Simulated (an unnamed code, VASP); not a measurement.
Ge: VASP beside the unnamed code

```xyz
8
Lattice="4.2444 0.0000 0.0000 -2.1222 3.2596 0.0000 0.0000 0.0000 13.1450" Properties=species:S:1:pos:R:3 pbc="T T T"
Ge    0.0000    0.0000    5.3475
Ge    0.0000    0.0000    7.7975
Ge    0.0000    0.0000   11.9200
Ge    0.0000    0.0000    1.2250
Ge    0.0000    2.1731    4.5237
Ge    2.1222    1.0865    8.6213
Ge    2.1222    1.0865   11.0963
Ge    0.0000    2.1731    2.0488
```

Change from the starting cell: strain +0.0600 x Voigt [1, -1, 0, 0, 0, 0], atoms carried along.

Alike in both runs: task single point; functional PBEsol; k mesh 12 × 12 × 4; occupations gaussian, width 0.15 eV; no spin polarisation.

```csv
,VASP,unnamed code
version,VASP 6.6.1,unnamed code
potentials or method,"VASP PAW PBE potentials, release 64 (Ge_d)","scalar-relativistic, plane waves, PAW"
plane-wave cutoff (eV),520,420
valence electrons in the cell,112,112
```

VASP gave:

| Item | Value |
| --- | --- |
| gap on the k mesh at the Fermi level (eV) | none |
| pressure (GPa) | 1.0 |
| traceless stress, the component that is largest in VASP (GPa) | 8.68 |
| rms of the force components (eV/Å) | 0.641 |

**Question.** Which values does the unnamed code return?

**Answer.** gap on the k mesh at the Fermi level (eV): none; pressure (GPa): 1.1; traceless stress, the component that is largest in VASP (GPa): 8.70; rms of the force components (eV/Å): 0.646.

VASP's potentials were made for PBE, not for PBEsol. Atom by atom the forces differ by 0.004 eV/Å (rms over components). A gap of «none» marks a metal or a gap that the smearing closes.

Time and hardware:

|  | VASP | unnamed code |
| --- | --- | --- |
| wall time | not given | 46 s |
| run on | 4 cores (one MPI rank each) | 2 threads |
| processor | virtual AMD Turin | Arm Neoverse V2 |
| launch command | `mpirun -np 4 vasp_std > vasp.out` | `dft run input.yaml --threads 2 --pin off --max-ram 5120MiB --backend cpu --events-out ev --progress --plain --runs-dir out` |

Each run was timed once on a shared host, so it is rough. A run may also have computed things that aren't shown. The unnamed code was a development build.
